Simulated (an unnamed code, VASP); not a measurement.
HfN in VASP and in the unnamed code

```
CELL_PARAMETERS angstrom
0.00000 2.25078 2.25078
2.25078 0.00000 2.25078
2.25078 2.25078 0.00000
ATOMIC_POSITIONS crystal
Hf 0.00000 0.00000 0.00000
N 0.50000 0.50000 0.31150
```

Alike in both runs: task single point; functional PBEsol; k mesh 22 × 22 × 22; occupations gaussian, width 0.15 eV; no spin polarisation.

```csv
,VASP,unnamed code
version,VASP 6.6.1,unnamed code
potentials or method,"VASP PAW PBE potentials, release 64 (Hf_pv, N)","scalar-relativistic, plane waves, PAW"
plane-wave cutoff (eV),600,420
valence electrons in the cell,15,31
```

|  | VASP | unnamed code | unnamed code less VASP |
| --- | --- | --- | --- |
| gap on the k mesh at the Fermi level (eV) | none | none | - |
| rms of the force components (eV/Å) | 4.097 | 4.016 | -0.0813 |

VASP's potentials were made for PBE, not for PBEsol. Atom by atom the forces differ by 0.081 eV/Å (rms over components). A gap of «none» marks a metal or a gap that the smearing closes. With one functional, cell and mesh, what is left measures potentials, basis and numerics. VASP's potentials hold 15 valence electrons a cell and the unnamed code's 31, so a difference there can come from the potentials and not from the codes.

Neither program's run includes spin-orbit coupling.

Run times:

|  | VASP | unnamed code |
| --- | --- | --- |
| wall time | not given | 123 s |
| run on | 1 core | 2 threads |
| processor | Intel Xeon Platinum 8488C (Sapphire Rapids) | AMD EPYC (Zen 3) |
| launch command | `mpirun -np 1 vasp_std > vasp.out` | `dft run input.yaml --threads 2 --pin off --max-ram 5120MiB --backend cpu --events-out ev --progress --plain --runs-dir out` |

Each time is that of a single run on a shared host, so it is rough. A run may also have computed things that aren't shown. The unnamed code was a development build.
